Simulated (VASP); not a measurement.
# Sn (Fd-3m) in VASP: notebook

Sn is run at these levels: PBEsol; tasks: relaxation of volume and atoms at fixed shape, single point.

Program: VASP 6.6.1. These are calculated values, not measurements. Logs are shortened: lines on timing, memory, paths and dates and some standing lists are left out, and cuts for length are marked.

**1. The cell of the first run**

It takes space group Fd-3m (No. 227, cubic). Conventional cell: a = 6.467 Å, b = 6.467 Å, c = 6.467 Å, α = 90.00°, β = 90.00°, γ = 90.00°. Within 3.7 Å of Sn (site symmetry -43m) lie 4 Sn at 2.80 Å.

This isn't the form of Sn at room conditions, which is tetragonal (white tin).

**2. Relaxation of volume and atoms at fixed shape, PBEsol**

INCAR

```
SYSTEM = Sn
PREC = Accurate
ENCUT = 500
EDIFF = 1E-7
ISMEAR = -1
SIGMA = 0.02
LREAL = .False.
LASPH = .True.
NELM = 120
ALGO = Normal
ISIF = 8
LWAVE = .False.
LCHARG = .False.
GGA = PS
IBRION = 2
NSW = 80
EDIFFG = -0.03
GGA_COMPAT = .False.
NELMIN = 4
```

KPOINTS

```
regular mesh
0
Gamma
  6 6 6
  0 0 0
```

POSCAR

```
Sn
1.0
    0.0000000000      3.2333400000      3.2333400000
    3.2333400000      0.0000000000      3.2333400000
    3.2333400000      3.2333400000      0.0000000000
Sn
2
Direct
    0.0000000000      0.0000000000      0.0000000000
    0.2500000000      0.2500000000      0.2500000000
```

Potentials or basis: VASP PAW PBE potentials, release 64 (Sn_d).

On the command line:

```bash
$ cat potpaw_PBE.64/Sn_d/POTCAR > POTCAR
$ mpirun -np 1 vasp_std > vasp.out
```

OUTCAR:

```text
SYSTEM = Sn
   PREC = Accurate
   ENCUT = 500
   EDIFF = 1E-7
   ISMEAR = -1
   LREAL = .False.
   LASPH = .True.
   NELM = 120
   ISIF = 8
   GGA = PS
   IBRION = 2
   NSW = 80
   EDIFFG = -0.03
   NELMIN = 4

 ion  position               nearest neighbor table
   1  0.000  0.000  0.000-   2 2.80   2 2.80   2 2.80   2 2.80
   2  0.250  0.250  0.250-   1 2.80   1 2.80   1 2.80   1 2.80

  LATTYP: Found a face centered cubic cell.
 ALAT       =     6.4666800000

  Lattice vectors:

 A1 = (   0.0000000000,   3.2333400000,   3.2333400000)
 A2 = (   3.2333400000,   0.0000000000,   3.2333400000)
 A3 = (   3.2333400000,   3.2333400000,   0.0000000000)

Analysis of symmetry for initial positions (statically):
=====================================================================
 Subroutine PRICEL returns:
 Original cell was already a primitive cell.

 Routine SETGRP: Setting up the symmetry group for a
 face centered cubic supercell.

 Subroutine GETGRP returns: Found 48 space group operations
 (whereof 24 operations were pure point group operations)
 out of a pool of 48 trial point group operations.

The static configuration has the point symmetry T_d .
 The point group associated with its full space group is O_h .

Analysis of symmetry for dynamics (positions and initial velocities):
=====================================================================
 Subroutine PRICEL returns:
 Original cell was already a primitive cell.

 Routine SETGRP: Setting up the symmetry group for a
 face centered cubic supercell.

 Subroutine GETGRP returns: Found 48 space group operations
 (whereof 24 operations were pure point group operations)
 out of a pool of 48 trial point group operations.

The dynamic configuration has the point symmetry T_d .
 The point group associated with its full space group is O_h .

 Subroutine INISYM returns: Found 48 space group operations
 (whereof 24 operations are pure point group operations),
 and found     1 'primitive' translations

----------------------------------------------------------------------------------------

                                     Primitive cell

  volume of cell :      67.6058

  direct lattice vectors                    reciprocal lattice vectors
     0.000000000  3.233340000  3.233340000    -0.154638856  0.154638856  0.154638856
     3.233340000  0.000000000  3.233340000     0.154638856 -0.154638856  0.154638856
[... 65 lines left out ...]
   NGXF,Y,Z  is equivalent  to a cutoff of  26.18, 26.18, 26.18 a.u.
 SYSTEM =  Sn
   PREC   = accura    normal or accurate (medium, high low for compatibility)
   ISTART =      0    job   : 0-new  1-cont  2-samecut
   ICHARG =      2    charge: 1-file 2-atom 10-const
   ISPIN  =      1    spin polarized calculation?
   LNONCOLLINEAR =      F non collinear calculations
   LSORBIT =      F    spin-orbit coupling
   LASPH  =      T    aspherical Exc in radial PAW
   ENCUT  =  500.0 eV  36.75 Ry    6.06 a.u.   8.34  8.34  8.34*2*pi/ulx,y,z
   NELM   =    120;   NELMIN=  4; NELMDL= -5     # of ELM steps
   EDIFF  = 0.1E-06   stopping-criterion for ELM
   LREAL  =      F    real-space projection
   EDIFFG = -.3E-01   stopping-criterion for IOM
   NSW    =     80    number of steps for IOM
   IBRION =      2    ionic relax: 0-MD 1-quasi-New 2-CG
   NFREE  =      1    steps in history (QN), initial steepest desc. (CG)
   ISIF   =      8    stress and relaxation
   ISYM   =      2    0-nonsym 1-usesym 2-fastsym
   POTIM  = 0.5000    time-step for ionic-motion
   TEBEG  =    0.0;   TEEND  =   0.0 temperature during run
   PSTRESS=    0.0 pullay stress
   NELECT =      28.0000    total number of electrons
   NUPDOWN=      -1.0000    fix difference up-down
   EMIN   =  10.00;   EMAX   =-10.00  energy-range for DOS
   EFERMI =   0.00;   METHOD = LEGACY
   ISMEAR =    -1;   SIGMA  =   0.02  broadening in eV -4-tet -1-fermi 0-gaus
   EFERMI_NEDOS =   21; number of points for ismear=-14 and -15
   IALGO  =     38    algorithm
   IMIX   =      4    mixing-type and parameters
     AMIX     =   0.40;   BMIX     =  1.00
     AMIX_MAG =   1.60;   BMIX_MAG =  1.00
  volume/ion in A,a.u.               =      33.80       228.11
  Fermi-wavevector in a.u.,A,eV,Ry     =   1.220299  2.306030 20.260828  1.489129
  Thomas-Fermi vector in A             =   2.355521
   LORBIT       =      0    0 simple, 1 ext, 2 COOP (PROOUT), +10 PAW based schemes
   GGA     = PS    functional components
   LHFCALC =     F    Hartree Fock is set to
   AEXX    =    0.0000 exact exchange contribution
   IVDW    =     0    specifies the selected vdW correction
   LEPSILON=     F    determine dielectric tensor
   LRPA    =     F    only Hartree local field effects (RPA)
 conjugate gradient relaxation of ions
 non-spin polarized calculation
  energy-cutoff  :      500.00
  volume of cell :       67.61
 maximum number of plane-waves:      1759
 NGX is ok and might be reduce to    36

--------------------------------------- Ionic step        1  -------------------------------------------

 number of electron      28.0000008 magnetization

 Free energy of the ion-electron system (eV)
  ---------------------------------------------------
  ext. energy  EPLUGINS =         0.00000000
  ---------------------------------------------------
  free energy    TOTEN  =        -8.41896113 eV

  energy without entropy =       -8.41843883  energy(sigma->0) =       -8.41869998

------------------------ aborting loop because EDIFF is reached ----------------------------------------

  FORCE on cell =-STRESS in cart. coord.  units (eV):
  Direction    XX          YY          ZZ          XY          YZ          ZX
  --------------------------------------------------------------------------------------
  -------------------------------------------------------------------------------------
  Total        0.6485690      0.6485690      0.6485690      0.0000000      0.0000000      0.0000000
  in kB       15.3703103     15.3703103     15.3703103      0.0000000      0.0000000      0.0000000
  external PRESSURE =      15.3703103 kB  Pullay stress =       0.0000000 kB
[... 59 lines left out ...]
--------------------------------------- Ionic step        3  -------------------------------------------

 number of electron      27.9999986 magnetization

 Free energy of the ion-electron system (eV)
  ---------------------------------------------------
  ext. energy  EPLUGINS =         0.00000000
  ---------------------------------------------------
  free energy    TOTEN  =        -8.42974647 eV

  energy without entropy =       -8.42922983  energy(sigma->0) =       -8.42948815

 E-fermi :   5.1464     XC(G=0):  -8.9594

 val. band max:        4.9104686225   @ k =   0.1667   0.0000   0.0000
 cond. band min:       5.1464128239   @ k =   0.5000   0.0000   0.0000
 fundamental gap:      0.2359442013
 Fermi energy:         5.1463828900

 k-point     1 :       0.0000    0.0000    0.0000
  band No.  band energies     occupation
      1     -16.2982      2.00000
      2     -16.2982      2.00000
      3     -16.2982      2.00000
      4     -16.2412      2.00000
      5     -16.2412      2.00000
      6     -15.9480      2.00000
[... 354 lines left out ...]
  FREE ENERGIE OF THE ION-ELECTRON SYSTEM (eV)
  ---------------------------------------------------
  free  energy   TOTEN  =        -8.4297464740 eV

  energy  without entropy=       -8.4292298264  energy(sigma->0) =       -8.42948815

 reached required accuracy - stopping structural energy minimisation
```

OSZICAR:

```text
N       E                     dE             d eps       ncg     rms          rms(c)
DAV:   1     0.206719520722E+03    0.20672E+03   -0.14689E+04   576   0.216E+03
DAV:   2     0.115246480580E+02   -0.19519E+03   -0.19318E+03   576   0.442E+02
DAV:   3    -0.787244938614E+01   -0.19397E+02   -0.19280E+02   650   0.147E+02
[... 26 lines left out ...]
DAV:   4    -0.842977426943E+01    0.45369E-03   -0.11441E-03   622   0.439E-01    0.195E-02
DAV:   5    -0.842974800420E+01    0.26265E-04   -0.58732E-05   756   0.811E-02    0.928E-03
DAV:   6    -0.842974574238E+01    0.22618E-05   -0.65644E-06   580   0.355E-02    0.424E-03
DAV:   7    -0.842974641484E+01   -0.67246E-06   -0.60659E-07   516   0.606E-03    0.724E-04
DAV:   8    -0.842974647401E+01   -0.59168E-07   -0.12967E-07   452   0.320E-03
   3 F= -.84297465E+01 E0= -.84294882E+01  d E =-.107853E-01
```

Run time: 77 s. Hardware: 1 thread of AMD EPYC (Zen 3), shared host; peak memory 0.18 GiB.

Results:

```
Free energy                           : -8.4297 eV
Relaxed volume                        : 34.96 Å³/atom
Relaxed cell                          : a = 4.624 Å, b = 4.624 Å, c = 4.624 Å, α = 60.00°, β = 60.00°, γ = 60.00°
Space group after relaxing (to 0.1 Å) : Fd-3m (No. 227)
Energy gained by relaxing             : 5.4 meV/atom
Ionic steps                           : 3
Pressure after relaxing               : 0.0 GPa
Band gap on the k mesh                : zero (bands 14 and 15 overlap by 0.19 eV)
```

The path:
| step | energy change (eV) | largest force (eV/Å) | pressure (GPa) | volume (Å³) |
| --- | --- | --- | --- | --- |
| 1 | 0.0000 | 0.0000 | 1.54 | 67.61 |
| 2 | -0.0093 | 0.0000 | -0.51 | 70.83 |
| 3 | -0.0108 | 0.0000 | 0.00 | 69.93 |

Final structure:
```cif
data_structure
_symmetry_space_group_name_H-M 'P 1'
_symmetry_Int_Tables_number 1
_cell_length_a 4.6244
_cell_length_b 4.6244
_cell_length_c 4.6244
_cell_angle_alpha 60.000
_cell_angle_beta 60.000
_cell_angle_gamma 60.000
_cell_volume 69.93
loop_
_atom_site_label
_atom_site_type_symbol
_atom_site_fract_x
_atom_site_fract_y
_atom_site_fract_z
_atom_site_occupancy
Sn1 Sn 0.00000 0.00000 0.00000 1
Sn2 Sn 0.25000 0.25000 0.25000 1
```

Levels at points of the mesh, in eV from the Fermi level:
| k point | band 11 | band 12 | band 13 | band 14 | band 15 | band 16 | band 17 | band 18 |
| --- | --- | --- | --- | --- | --- | --- | --- | --- |
| (0.00, 0.00, 0.00) | -10.37 | -0.74 | 0.19 | 0.19 | 0.19 | 2.25 | 2.25 | 2.25 |
| (0.50, 0.00, 0.00) | -8.79 | -6.13 | -0.98 | -0.98 | 0.00 | 3.31 | 3.31 | 5.65 |
| (0.50, 0.50, 0.00) | -7.35 | -7.35 | -2.29 | -2.29 | 0.89 | 0.89 | 7.67 | 7.67 |

Caveat: the PAW data sets were made with another functional, which shifts forces and pressure a little; spin-orbit coupling is left out, which moves the levels of the heavy elements.

**3. Single point, PBEsol**

This run uses another cell than the first one, of 35.00 Å³/atom.

INCAR

```
SYSTEM = Sn
PREC     = Accurate       ! precision mode
ENCUT    = 500            ! plane-wave cutoff, eV
EDIFF    = 1E-6           ! SCF threshold, eV
ISMEAR   = -1             ! smearing method
SIGMA    = 0.02           ! smearing width, eV
LREAL    = .FALSE.        ! projectors in reciprocal space
LASPH    = .TRUE.         ! aspherical terms in the spheres
NELM     = 120            ! most SCF steps
ALGO     = Normal         ! electronic algorithm
ISIF     = 2              ! what is computed and relaxed
LWAVE    = .FALSE.        ! write WAVECAR
LCHARG   = .FALSE.        ! write CHGCAR
GGA      = PS             ! functional
NBANDS   = 21             ! bands
GGA_COMPAT= .FALSE.
```

KPOINTS

```
Automatic mesh
0
G
  6 6 6
  0 0 0
```

POSCAR

```
Sn
1.0
    0.0000000000      3.2711135509      3.2711135509
    3.2711135509      0.0000000000      3.2711135509
    3.2711135509      3.2711135509      0.0000000000
Sn
2
Direct
    0.0000000000      0.0000000000      0.0000000000
    0.2500000000      0.2500000000      0.2500000000
```

Potentials or basis: VASP PAW PBE potentials, release 64 (Sn_d).

On the command line:

```bash
$ cat potpaw_PBE.64/Sn_d/POTCAR > POTCAR
$ mpirun -np 1 vasp_std > vasp.out
```

Wall time 37 s (1 thread of AMD EPYC (Zen 3), shared host); peak memory 0.17 GiB.

It converged, with:

```
Free energy            : -8.4304 eV
Pressure               : -0.1 GPa
Band gap on the k mesh : zero (bands 14 and 15 overlap by 0.20 eV)
```

Levels at points of the mesh, in eV from the Fermi level:
```csv
k point,band 11,band 12,band 13,band 14,band 15,band 16,band 17,band 18
"(0.00, 0.00, 0.00)",-10.36,-0.75,0.20,0.20,0.20,2.25,2.25,2.25
"(0.50, 0.00, 0.00)",-8.78,-6.12,-0.97,-0.97,0.00,3.31,3.31,5.65
"(0.50, 0.50, 0.00)",-7.34,-7.34,-2.28,-2.28,0.89,0.89,7.66,7.66
```

Caveat: the PAW data sets were made with another functional, which shifts forces and pressure a little; spin-orbit coupling is left out, which moves the levels of the heavy elements.

The gap in the log of VASP goes by the Fermi energy; the results here count the filled bands.